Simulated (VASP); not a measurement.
# Zn2B3 (Pn-3m) in VASP: single point with PBE

Aim: the single point of Zn2B3 with PBE.

All numbers are computed with VASP 6.6.1; they aren't measurements. Logs are shortened: lines on timing, memory, paths and dates and some standing lists are left out, and cuts for length are marked.

## (1) The cell of the first run

It takes space group Pn-3m (No. 224, cubic). Conventional cell: a = 4.855 Å, b = 4.855 Å, c = 4.855 Å, α = 90.00°, β = 90.00°, γ = 90.00°. Zn (site symmetry -3m) has 6 B at 2.10 Å within 2.8 Å. Within 2.8 Å of B (site symmetry -42m) lie 4 Zn at 2.10 Å and 4 B at 2.43 Å.

The cell was generated, and may not be a known phase.

## (2) Single point, PBE

INCAR

```
PREC = Accurate ; ENCUT = 500
EDIFF = 1E-6 ; ISMEAR = 0
SIGMA = 0.2 ; LREAL = False
LASPH = True ; NELM = 120
ALGO = Normal ; ISIF = 2
LWAVE = False ; LCHARG = False
GGA = PE ; NBANDS = 44
GGA_COMPAT = False
```

KPOINTS

```
regular mesh
0
Gamma
  4 4 4
```

POSCAR

```
Zn2B3
1.0
    4.8547336800      0.0000000000      0.0000000000
    0.0000000000      4.8547336800      0.0000000000
    0.0000000000      0.0000000000      4.8547336800
Zn B
4 6
Direct
    0.2500000000      0.2500000000      0.2500000000
    0.2500000000      0.7500000000      0.7500000000
    0.7500000000      0.7500000000      0.2500000000
    0.7500000000      0.2500000000      0.7500000000
    0.0000000000      0.5000000000      0.5000000000
    0.0000000000      0.5000000000      0.0000000000
    0.5000000000      0.0000000000      0.5000000000
    0.0000000000      0.0000000000      0.5000000000
    0.5000000000      0.0000000000      0.0000000000
    0.5000000000      0.5000000000      0.0000000000
```

Potentials or basis: VASP PAW PBE potentials, release 64 (Zn, B).

Run with:

```sh
$ cat potpaw_PBE.64/Zn/POTCAR potpaw_PBE.64/B/POTCAR > POTCAR
$ mpirun -np 1 vasp_std > vasp.out
```

OUTCAR:

```text
PREC = Accurate
   ENCUT = 500
   EDIFF = 1E-6
   ISMEAR = 0
   LREAL = False
   LASPH = True
   NELM = 120
   ISIF = 2
   GGA = PE

 ion  position               nearest neighbor table
   1  0.250  0.250  0.250-   5 2.10   6 2.10   7 2.10   8 2.10   9 2.10  10 2.10
   2  0.250  0.750  0.750-   5 2.10   6 2.10   7 2.10   8 2.10   9 2.10  10 2.10
   3  0.750  0.750  0.250-   5 2.10   6 2.10   7 2.10   8 2.10   9 2.10  10 2.10
   4  0.750  0.250  0.750-   5 2.10   6 2.10   7 2.10   8 2.10   9 2.10  10 2.10
   5  0.000  0.500  0.500-   1 2.10   2 2.10   3 2.10   4 2.10
   6  0.000  0.500  0.000-   1 2.10   2 2.10   3 2.10   4 2.10
   7  0.500  0.000  0.500-   1 2.10   2 2.10   3 2.10   4 2.10
   8  0.000  0.000  0.500-   1 2.10   2 2.10   3 2.10   4 2.10
   9  0.500  0.000  0.000-   1 2.10   2 2.10   3 2.10   4 2.10
  10  0.500  0.500  0.000-   1 2.10   2 2.10   3 2.10   4 2.10

  LATTYP: Found a simple cubic cell.
 ALAT       =     4.8547336800

  Lattice vectors:

 A1 = (   4.8547336800,   0.0000000000,   0.0000000000)
 A2 = (   0.0000000000,   4.8547336800,   0.0000000000)
 A3 = (   0.0000000000,   0.0000000000,   4.8547336800)

Analysis of symmetry for initial positions (statically):
=====================================================================
 Subroutine PRICEL returns:
 Original cell was already a primitive cell.

 Routine SETGRP: Setting up the symmetry group for a
 simple cubic supercell.

 Subroutine GETGRP returns: Found 48 space group operations
 (whereof 24 operations were pure point group operations)
 out of a pool of 48 trial point group operations.

The static configuration has the point symmetry T_d .
 The point group associated with its full space group is O_h .

Analysis of symmetry for dynamics (positions and initial velocities):
=====================================================================
 Subroutine PRICEL returns:
 Original cell was already a primitive cell.

 Routine SETGRP: Setting up the symmetry group for a
 simple cubic supercell.

 Subroutine GETGRP returns: Found 48 space group operations
 (whereof 24 operations were pure point group operations)
 out of a pool of 48 trial point group operations.

The dynamic configuration has the point symmetry T_d .
 The point group associated with its full space group is O_h .

 Subroutine INISYM returns: Found 48 space group operations
 (whereof 24 operations are pure point group operations),
 and found     1 'primitive' translations

----------------------------------------------------------------------------------------

                                     Primitive cell

  volume of cell :     114.4185

  direct lattice vectors                    reciprocal lattice vectors
     4.854733680  0.000000000  0.000000000     0.205984523  0.000000000  0.000000000
     0.000000000  4.854733680  0.000000000     0.000000000  0.205984523  0.000000000
     0.000000000  0.000000000  4.854733680     0.000000000  0.000000000  0.205984523

  length of vectors
     4.854733680  4.854733680  4.854733680     0.205984523  0.205984523  0.205984523

  position of ions in fractional coordinates (direct lattice)
     0.250000000  0.250000000  0.250000000
     0.250000000  0.750000000  0.750000000
     0.750000000  0.750000000  0.250000000
     0.750000000  0.250000000  0.750000000
     0.000000000  0.500000000  0.500000000
     0.000000000  0.500000000  0.000000000
     0.500000000  0.000000000  0.500000000
     0.000000000  0.000000000  0.500000000
     0.500000000  0.000000000  0.000000000
     0.500000000  0.500000000  0.000000000

  ion indices of the primitive-cell ions
   primitive index   ion index
                 1           1
                 2           2
                 3           3
                 4           4
                 5           5
                 6           6
                 7           7
                 8           8
                 9           9
                10          10

----------------------------------------------------------------------------------------

 KPOINTS: regular mesh

Automatic generation of k-mesh.
 Grid dimensions read from file:
 generate k-points for:    4    4    4

 Generating k-lattice:

  Cartesian coordinates                     Fractional coordinates (reciprocal lattice)
     0.051496131  0.000000000  0.000000000     0.250000000  0.000000000  0.000000000
     0.000000000  0.051496131  0.000000000     0.000000000  0.250000000  0.000000000
     0.000000000  0.000000000  0.051496131     0.000000000  0.000000000  0.250000000

  Length of vectors
     0.051496131  0.051496131  0.051496131

  Shift w.r.t. Gamma in fractional coordinates (k-lattice)
     0.000000000  0.000000000  0.000000000

 Subroutine IBZKPT returns following result:
 ===========================================

 Found     10 irreducible k-points:

 Following reciprocal coordinates:
            Coordinates               Weight
  0.000000  0.000000  0.000000      1.000000
  0.250000  0.000000  0.000000      6.000000
  0.500000  0.000000  0.000000      3.000000
  0.250000  0.250000  0.000000     12.000000
  0.500000  0.250000  0.000000     12.000000
  0.500000  0.500000  0.000000      3.000000
  0.250000  0.250000  0.250000      8.000000
  0.500000  0.250000  0.250000     12.000000
  0.500000  0.500000  0.250000      6.000000
  0.500000  0.500000  0.500000      1.000000
   k-points           NKPTS =     10   k-points in BZ     NKDIM =     10   number of bands    NBANDS=     44
   number of dos      NEDOS =    301   number of ions     NIONS =     10
   total plane-waves  NPLWV =  46656
   dimension x,y,z NGX =    36 NGY =   36 NGZ =   36
   dimension x,y,z NGXF=    72 NGYF=   72 NGZF=   72
   ions per type =               4   6
   NGX,Y,Z   is equivalent  to a cutoff of  12.33, 12.33, 12.33 a.u.
   NGXF,Y,Z  is equivalent  to a cutoff of  24.66, 24.66, 24.66 a.u.
 SYSTEM =  unknown system
   PREC   = accura    normal or accurate (medium, high low for compatibility)
   ISTART =      0    job   : 0-new  1-cont  2-samecut
   ICHARG =      2    charge: 1-file 2-atom 10-const
   ISPIN  =      1    spin polarized calculation?
   LNONCOLLINEAR =      F non collinear calculations
   LSORBIT =      F    spin-orbit coupling
   LASPH  =      T    aspherical Exc in radial PAW
   ENCUT  =  500.0 eV  36.75 Ry    6.06 a.u.   8.85  8.85  8.85*2*pi/ulx,y,z
   NELM   =    120;   NELMIN=  2; NELMDL= -5     # of ELM steps
   EDIFF  = 0.1E-05   stopping-criterion for ELM
   LREAL  =      F    real-space projection
   EDIFFG = 0.1E-04   stopping-criterion for IOM
   NSW    =      0    number of steps for IOM
   IBRION =     -1    ionic relax: 0-MD 1-quasi-New 2-CG
   NFREE  =      0    steps in history (QN), initial steepest desc. (CG)
   ISIF   =      2    stress and relaxation
   ISYM   =      2    0-nonsym 1-usesym 2-fastsym
   POTIM  = 0.5000    time-step for ionic-motion
   TEBEG  =    0.0;   TEEND  =   0.0 temperature during run
   PSTRESS=    0.0 pullay stress
   NELECT =      66.0000    total number of electrons
   NUPDOWN=      -1.0000    fix difference up-down
   EMIN   =  10.00;   EMAX   =-10.00  energy-range for DOS
   EFERMI =   0.00;   METHOD = LEGACY
   ISMEAR =     0;   SIGMA  =   0.20  broadening in eV -4-tet -1-fermi 0-gaus
   EFERMI_NEDOS =   21; number of points for ismear=-14 and -15
   IALGO  =     38    algorithm
   IMIX   =      4    mixing-type and parameters
     AMIX     =   0.40;   BMIX     =  1.00
     AMIX_MAG =   1.60;   BMIX_MAG =  1.00
  volume/ion in A,a.u.               =      11.44        77.21
  Fermi-wavevector in a.u.,A,eV,Ry     =   1.362775  2.575271 25.268127  1.857155
  Thomas-Fermi vector in A             =   2.489235
   LORBIT       =      0    0 simple, 1 ext, 2 COOP (PROOUT), +10 PAW based schemes
   GGA     = PE    functional components
   LHFCALC =     F    Hartree Fock is set to
   AEXX    =    0.0000 exact exchange contribution
   IVDW    =     0    specifies the selected vdW correction
   LEPSILON=     F    determine dielectric tensor
   LRPA    =     F    only Hartree local field effects (RPA)
 non-spin polarized calculation
 Gauss-broadening in eV      SIGMA  =   0.20
  energy-cutoff  :      500.00
  volume of cell :      114.42
 maximum number of plane-waves:      2945
 NGX is ok and might be reduce to    36

 number of electron      66.0000082 magnetization

 Free energy of the ion-electron system (eV)
  ---------------------------------------------------
  ext. energy  EPLUGINS =         0.00000000
  ---------------------------------------------------
  free energy    TOTEN  =       -32.22422276 eV

  energy without entropy =      -32.17648255  energy(sigma->0) =      -32.20035266

 E-fermi :   3.2693     XC(G=0): -11.1688

 val. band max:        3.2386802974   @ k =   0.5000   0.5000   0.2500
 cond. band min:       3.3102811096   @ k =   0.5000   0.2500   0.2500
 fundamental gap:      0.0716008122
 Fermi energy:         3.2693118321

 k-point     1 :       0.0000    0.0000    0.0000
  band No.  band energies     occupation
      1      -8.9476      2.00000
      2      -5.5717      2.00000
      3      -5.5717      2.00000
      4      -5.3289      2.00000
      5      -5.3289      2.00000
      6      -5.3289      2.00000
[... 36 lines left out ...]
     43       9.4253      0.00000
     44       9.4253      0.00000

 k-point     2 :       0.2500    0.0000    0.0000
  band No.  band energies     occupation
      1      -8.6173      2.00000
      2      -6.2554      2.00000
      3      -5.5411      2.00000
      4      -5.5046      2.00000
      5      -5.1956      2.00000
      6      -5.1956      2.00000
[... 36 lines left out ...]
     43       9.6830      0.00000
     44      10.0670      0.00000

 k-point     3 :       0.5000    0.0000    0.0000
  band No.  band energies     occupation
      1      -7.6622      2.00000
      2      -7.6622      2.00000
      3      -5.4183      2.00000
      4      -5.4183      2.00000
      5      -5.3285      2.00000
      6      -5.3285      2.00000
[... 36 lines left out ...]
     43      10.3503      0.00000
     44      10.3506      0.00000

 k-point     4 :       0.2500    0.2500    0.0000
  band No.  band energies     occupation
      1      -8.3000      2.00000
      2      -6.2974      2.00000
      3      -5.8254      2.00000
      4      -5.5788      2.00000
      5      -5.4672      2.00000
      6      -5.1933      2.00000
[... 36 lines left out ...]
     43       9.8626      0.00000
     44      10.0514      0.00000

 k-point     5 :       0.5000    0.2500    0.0000
  band No.  band energies     occupation
      1      -7.4005      2.00000
      2      -7.4005      2.00000
      3      -5.7023      2.00000
      4      -5.7023      2.00000
      5      -5.3387      2.00000
      6      -5.3387      2.00000
[... 36 lines left out ...]
     43      10.5089      0.00000
     44      10.5089      0.00000

 k-point     6 :       0.5000    0.5000    0.0000
  band No.  band energies     occupation
      1      -6.9256      2.00000
      2      -6.9256      2.00000
      3      -6.2337      2.00000
      4      -6.2337      2.00000
      5      -5.3292      2.00000
      6      -5.3292      2.00000
[... 36 lines left out ...]
     43      10.5655      0.00000
     44      10.5655      0.00000

 k-point     7 :       0.2500    0.2500    0.2500
  band No.  band energies     occupation
      1      -8.0015      2.00000
      2      -6.2124      2.00000
      3      -6.2124      2.00000
      4      -5.4434      2.00000
      5      -5.3936      2.00000
      6      -5.3936      2.00000
[... 36 lines left out ...]
     43       9.6293      0.00000
     44       9.6295      0.00000

 k-point     8 :       0.5000    0.2500    0.2500
  band No.  band energies     occupation
      1      -7.2222      2.00000
      2      -7.1388      2.00000
      3      -6.1360      2.00000
      4      -5.5085      2.00000
      5      -5.2896      2.00000
      6      -5.2785      2.00000
[... 36 lines left out ...]
     43       9.1760      0.00000
     44       9.3547      0.00000

 k-point     9 :       0.5000    0.5000    0.2500
  band No.  band energies     occupation
      1      -6.8074      2.00000
      2      -6.8074      2.00000
      3      -6.5810      2.00000
      4      -5.5739      2.00000
      5      -5.2251      2.00000
      6      -5.2251      2.00000
[... 36 lines left out ...]
     43       9.1234      0.00000
     44       9.1234      0.00000

 k-point    10 :       0.5000    0.5000    0.5000
  band No.  band energies     occupation
      1      -6.6805      2.00000
      2      -6.6805      2.00000
      3      -6.6805      2.00000
      4      -4.9890      2.00000
      5      -4.9890      2.00000
      6      -4.9890      2.00000
[... 36 lines left out ...]
     43       7.2777      0.00000
     44       7.2777      0.00000

------------------------ aborting loop because EDIFF is reached ----------------------------------------

  FORCE on cell =-STRESS in cart. coord.  units (eV):
  Direction    XX          YY          ZZ          XY          YZ          ZX
  --------------------------------------------------------------------------------------
  -------------------------------------------------------------------------------------
  Total        0.8398312      0.8398312      0.8398312      0.0000000      0.0000000      0.0000000
  in kB       11.7599736     11.7599736     11.7599736      0.0000000      0.0000000      0.0000000
  external PRESSURE =      11.7599736 kB  Pullay stress =       0.0000000 kB

 VOLUME and BASIS-vectors are now :
 -----------------------------------------------------------------------------
  energy-cutoff  :      500.00
  volume of cell :      114.42
      direct lattice vectors                 reciprocal lattice vectors
     4.854733680  0.000000000  0.000000000     0.205984523  0.000000000  0.000000000
     0.000000000  4.854733680  0.000000000     0.000000000  0.205984523  0.000000000
     0.000000000  0.000000000  4.854733680     0.000000000  0.000000000  0.205984523

 POSITION                                       TOTAL-FORCE (eV/Angst)
 -----------------------------------------------------------------------------------
      1.21368      1.21368      1.21368         0.000000     -0.000000     -0.000000
      1.21368      3.64105      3.64105        -0.000000     -0.000000      0.000000
      3.64105      3.64105      1.21368        -0.000000      0.000000     -0.000000
      3.64105      1.21368      3.64105         0.000000      0.000000      0.000000
      0.00000      2.42737      2.42737         0.000000     -0.000000     -0.000000
      0.00000      2.42737      0.00000         0.000000     -0.000000     -0.000000
      2.42737      0.00000      2.42737         0.000000     -0.000000     -0.000000
      0.00000      0.00000      2.42737         0.000000     -0.000000     -0.000000
      2.42737      0.00000      0.00000         0.000000     -0.000000     -0.000000
      2.42737      2.42737      0.00000         0.000000     -0.000000     -0.000000
 -----------------------------------------------------------------------------------
    total drift:                                0.000000      0.000000      0.000000

  FREE ENERGIE OF THE ION-ELECTRON SYSTEM (eV)
  ---------------------------------------------------
  free  energy   TOTEN  =       -32.2242227573 eV

  energy  without entropy=      -32.1764825529  energy(sigma->0) =      -32.20035266
```

Wall time 50 s (1 thread of Intel Xeon (Emerald Rapids), shared host); peak memory 0.21 GiB.

What came out:

```
Free energy            : -32.2242 eV
Pressure               : 1.2 GPa
Band gap on the k mesh : zero (bands 33 and 34 overlap by 1.25 eV)
```

Levels at points of the mesh, in eV from the Fermi level:
```csv
k point,band 31,band 32,band 33,band 34,band 35,band 36
"(0.00, 0.00, 0.00)",-0.66,-0.66,-0.66,-0.56,-0.56,2.92
"(0.50, 0.00, 0.00)",-0.37,-0.37,0.61,0.61,0.62,0.62
"(0.50, 0.50, 0.00)",-1.18,-1.18,-0.08,-0.08,2.14,2.14
"(0.50, 0.50, 0.50)",0.13,0.69,0.69,2.48,2.48,2.48
```

The gap in the log of VASP goes by the Fermi energy; the results here count the filled bands.